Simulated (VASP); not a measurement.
# TaN (P-6m2) in VASP: single point with LDA

Aim: the single point of TaN with LDA.

Everything below comes from runs of VASP 6.6.1. Logs are shortened: lines on timing, memory, paths and dates and some standing lists are left out, and cuts for length are marked.

**1. The cell of the first run**

The structure is hexagonal, space group P-6m2 (No. 187). The conventional cell has a = 2.938 Å, b = 2.938 Å, c = 2.883 Å, α = 90.00°, β = 90.00°, γ = 120.00°. Within 3.0 Å of Ta (site symmetry -6m2) lie 6 N at 2.23 Å and 8 Ta at 2.88 to 2.94 Å. N (site symmetry -6m2) has 6 Ta at 2.23 Å and 8 N at 2.88 to 2.94 Å within 3.0 Å.

**2. Single point, LDA**

INCAR

```
SYSTEM = TaN
ALGO = Normal
EDIFF = 1E-6
ENCUT = 700
GGA = CA
GGA_COMPAT = .FALSE.
ISIF = 2
ISMEAR = -1
LASPH = .TRUE.
LCHARG = .FALSE.
LREAL = .FALSE.
LWAVE = .FALSE.
NBANDS = 16
NELM = 120
PREC = Accurate
SIGMA = 0.1
```

KPOINTS

```
k-points
0
G
  3 3 3
  0 0 0
```

POSCAR

```
TaN
1.0
    2.9380000000      0.0000000000      0.0000000000
   -1.4690000000      2.5443826400      0.0000000000
    0.0000000000      0.0000000000      2.8830000000
Ta N
1 1
Direct
    0.3333333333      0.6666666667      0.5000000000
    0.0000000000      0.0000000000      0.0000000000
```

Potentials or basis: VASP PAW LDA potentials, release 64 (Ta_sv_GW, N).

Started as:

```console
$ cat potpaw_LDA.64/Ta_sv_GW/POTCAR potpaw_LDA.64/N/POTCAR > POTCAR
$ mpirun -np 1 vasp_std > vasp.out
```

OUTCAR:

```text
SYSTEM = TaN
   EDIFF = 1E-6
   ENCUT = 700
   GGA = CA
   ISIF = 2
   ISMEAR = -1
   LASPH = .TRUE.
   LREAL = .FALSE.
   NELM = 120
   PREC = Accurate

 ion  position               nearest neighbor table
   1  0.333  0.667  0.500-   2 2.23   2 2.23   2 2.23   2 2.23   2 2.23   2 2.23
   2  0.000  0.000  0.000-   1 2.23   1 2.23   1 2.23   1 2.23   1 2.23   1 2.23

  LATTYP: Found a hexagonal cell.
 ALAT       =     2.9380000000
 C/A-ratio  =     0.9812797822

  Lattice vectors:

 A1 = (   2.9380000000,   0.0000000000,   0.0000000000)
 A2 = (  -1.4690000000,   2.5443826400,   0.0000000000)
 A3 = (   0.0000000000,   0.0000000000,   2.8830000000)

Analysis of symmetry for initial positions (statically):
=====================================================================
 Subroutine PRICEL returns:
 Original cell was already a primitive cell.

 Routine SETGRP: Setting up the symmetry group for a
 hexagonal supercell.

 Subroutine GETGRP returns: Found 12 space group operations
 (whereof 12 operations were pure point group operations)
 out of a pool of 24 trial point group operations.

The static configuration has the point symmetry D_3h.

Analysis of symmetry for dynamics (positions and initial velocities):
=====================================================================
 Subroutine PRICEL returns:
 Original cell was already a primitive cell.

 Routine SETGRP: Setting up the symmetry group for a
 hexagonal supercell.

 Subroutine GETGRP returns: Found 12 space group operations
 (whereof 12 operations were pure point group operations)
 out of a pool of 24 trial point group operations.

The dynamic configuration has the point symmetry D_3h.

 Subroutine INISYM returns: Found 12 space group operations
 (whereof 12 operations are pure point group operations),
 and found     1 'primitive' translations

----------------------------------------------------------------------------------------

                                     Primitive cell

  volume of cell :      21.5516

  direct lattice vectors                    reciprocal lattice vectors
     2.938000000  0.000000000  0.000000000     0.340367597  0.196511323  0.000000000
    -1.469000000  2.544382640  0.000000000     0.000000000  0.393022647  0.000000000
     0.000000000  0.000000000  2.883000000     0.000000000  0.000000000  0.346860909

  length of vectors
[... 61 lines left out ...]
   ENCUT  =  700.0 eV  51.45 Ry    7.17 a.u.   6.34  6.34  6.22*2*pi/ulx,y,z
   NELM   =    120;   NELMIN=  2; NELMDL= -5     # of ELM steps
   EDIFF  = 0.1E-05   stopping-criterion for ELM
   LREAL  =      F    real-space projection
   EDIFFG = 0.1E-04   stopping-criterion for IOM
   NSW    =      0    number of steps for IOM
   IBRION =     -1    ionic relax: 0-MD 1-quasi-New 2-CG
   NFREE  =      0    steps in history (QN), initial steepest desc. (CG)
   ISIF   =      2    stress and relaxation
   ISYM   =      2    0-nonsym 1-usesym 2-fastsym
   POTIM  = 0.5000    time-step for ionic-motion
   TEBEG  =    0.0;   TEEND  =   0.0 temperature during run
   PSTRESS=    0.0 pullay stress
   NELECT =      18.0000    total number of electrons
   NUPDOWN=      -1.0000    fix difference up-down
   EMIN   =  10.00;   EMAX   =-10.00  energy-range for DOS
   EFERMI =   0.00;   METHOD = LEGACY
   ISMEAR =    -1;   SIGMA  =   0.10  broadening in eV -4-tet -1-fermi 0-gaus
   EFERMI_NEDOS =   21; number of points for ismear=-14 and -15
   IALGO  =     38    algorithm
   IMIX   =      4    mixing-type and parameters
     AMIX     =   0.40;   BMIX     =  1.00
     AMIX_MAG =   1.60;   BMIX_MAG =  1.00
  volume/ion in A,a.u.               =      10.78        72.72
  Fermi-wavevector in a.u.,A,eV,Ry     =   1.541722  2.913432 32.339776  2.376906
  Thomas-Fermi vector in A             =   2.647628
   LORBIT       =      0    0 simple, 1 ext, 2 COOP (PROOUT), +10 PAW based schemes
   GGA     = CA    functional components
   LHFCALC =     F    Hartree Fock is set to
   AEXX    =    0.0000 exact exchange contribution
   IVDW    =     0    specifies the selected vdW correction
   LEPSILON=     F    determine dielectric tensor
   LRPA    =     F    only Hartree local field effects (RPA)
 non-spin polarized calculation
  energy-cutoff  :      700.00
  volume of cell :       21.55
 maximum number of plane-waves:       918
 NGX is ok and might be reduce to    28

 number of electron      17.9999999 magnetization

 Free energy of the ion-electron system (eV)
  ---------------------------------------------------
  ext. energy  EPLUGINS =         0.00000000
  ---------------------------------------------------
  free energy    TOTEN  =       -26.90349305 eV

  energy without entropy =      -26.87489947  energy(sigma->0) =      -26.88919626

 E-fermi :  12.4066     XC(G=0): -13.9729

 val. band max:       12.3486460841   @ k =   0.0000   0.0000   0.3333
 cond. band min:      13.0840828389   @ k =   0.0000   0.0000   0.3333
 fundamental gap:      0.7354367548
 Fermi energy:        12.4065602212

 k-point     1 :       0.0000    0.0000    0.0000
  band No.  band energies     occupation
      1     -55.9621      2.00000
      2     -22.5613      2.00000
      3     -22.1821      2.00000
      4     -22.1821      2.00000
      5      -5.3616      2.00000
      6       7.6241      2.00000
[... 91 lines left out ...]
      3     -22.8499      2.00000
      4     -22.7702      2.00000
      5      -3.1115      2.00000
      6       4.4567      2.00000
[... 8 lines left out ...]
     15      24.5280      0.00000
     16      26.2351      0.00000

------------------------ aborting loop because EDIFF is reached ----------------------------------------

  FORCE on cell =-STRESS in cart. coord.  units (eV):
  Direction    XX          YY          ZZ          XY          YZ          ZX
  --------------------------------------------------------------------------------------
  -------------------------------------------------------------------------------------
  Total       -0.6321919     -0.6321919     -1.5477166      0.0000000      0.0000000      0.0000000
  in kB      -46.9981369    -46.9981370   -115.0596823      0.0000000      0.0000000      0.0000000
  external PRESSURE =     -69.6853187 kB  Pullay stress =       0.0000000 kB

 VOLUME and BASIS-vectors are now :
 -----------------------------------------------------------------------------
  energy-cutoff  :      700.00
  volume of cell :       21.55
      direct lattice vectors                 reciprocal lattice vectors
     2.938000000  0.000000000  0.000000000     0.340367597  0.196511323  0.000000000
    -1.469000000  2.544382640  0.000000000     0.000000000  0.393022647  0.000000000
     0.000000000  0.000000000  2.883000000     0.000000000  0.000000000  0.346860909

 POSITION                                       TOTAL-FORCE (eV/Angst)
 -----------------------------------------------------------------------------------
     -0.00000      1.69626      1.44150        -0.000000      0.000000      0.000000
      0.00000      0.00000      0.00000         0.000000     -0.000000      0.000000
 -----------------------------------------------------------------------------------
    total drift:                                0.000000     -0.000000     -0.000000

  FREE ENERGIE OF THE ION-ELECTRON SYSTEM (eV)
  ---------------------------------------------------
  free  energy   TOTEN  =       -26.9034930453 eV

  energy  without entropy=      -26.8748994713  energy(sigma->0) =      -26.88919626
```

OSZICAR:

```text
N       E                     dE             d eps       ncg     rms          rms(c)
DAV:   1     0.124638150936E+03    0.12464E+03   -0.13216E+04   192   0.143E+03
DAV:   2    -0.244762361554E+02   -0.14911E+03   -0.14474E+03   264   0.350E+02
DAV:   3    -0.305738513171E+02   -0.60976E+01   -0.60886E+01   240   0.612E+01
DAV:   4    -0.307175239461E+02   -0.14367E+00   -0.14367E+00   280   0.668E+00
DAV:   5    -0.307195536405E+02   -0.20297E-02   -0.20297E-02   256   0.567E-01    0.542E+01
DAV:   6    -0.271511004283E+02    0.35685E+01   -0.87316E+00   200   0.237E+01    0.566E+01
DAV:   7    -0.269710646689E+02    0.18004E+00   -0.47032E-01   192   0.551E+00    0.258E+01
DAV:   8    -0.269059565978E+02    0.65108E-01   -0.15617E-01   216   0.296E+00    0.564E+00
DAV:   9    -0.269037226717E+02    0.22339E-02   -0.61418E-03   256   0.740E-01    0.339E-01
DAV:  10    -0.269035148763E+02    0.20780E-03   -0.16480E-03   200   0.389E-01    0.153E-01
DAV:  11    -0.269034988269E+02    0.16049E-04   -0.80252E-05   200   0.939E-02    0.160E-01
DAV:  12    -0.269034930506E+02    0.57764E-05   -0.96568E-06   240   0.288E-02    0.457E-03
DAV:  13    -0.269034930453E+02    0.52933E-08   -0.78121E-07    96   0.724E-03
   1 F= -.26903493E+02 E0= -.26889196E+02  d E =-.285936E-01
```

stdout:

```text
POSCAR found type information on POSCAR TaN
 POSCAR found :  2 types and       2 ions
 scaLAPACK will be used
 LDA part: xc-table for (Slater(with rela. corr.)+CA(PZ))
 , standard interpolation
 POSCAR, INCAR and KPOINTS ok, starting setup
 FFT: planning ... GRIDC
 FFT: planning ... GRID_SOFT
 FFT: planning ... GRID
 WAVECAR not read
 entering main loop
```

Wall time 5.6 s (1 thread of Intel Xeon Platinum 8259CL at 2.50GHz (Skylake/Cascade Lake), shared host); peak memory 0.15 GiB.

Results:

```yaml
Free_energy: -26.9035 eV
Pressure: -7.0 GPa
Band_gap_on_the_k_mesh: zero (filled and empty bands touch)
```

Levels at points of the mesh, in eV from the Fermi level:
| k point | band 5 | band 6 | band 7 | band 8 | band 9 | band 10 | band 11 | band 12 | band 13 | band 14 |
| --- | --- | --- | --- | --- | --- | --- | --- | --- | --- | --- |
| (0.00, 0.00, 0.00) | -17.77 | -4.78 | -4.78 | -4.51 | -3.12 | 2.07 | 3.34 | 3.34 | 3.65 | 3.65 |

Caveat: the k points lie up to 0.82 Å⁻¹ apart, too coarse for converged energies, forces and pressures; spin-orbit coupling is left out, which moves the levels of the heavy elements.

The gap in the log of VASP goes by the Fermi energy; the results here count the filled bands.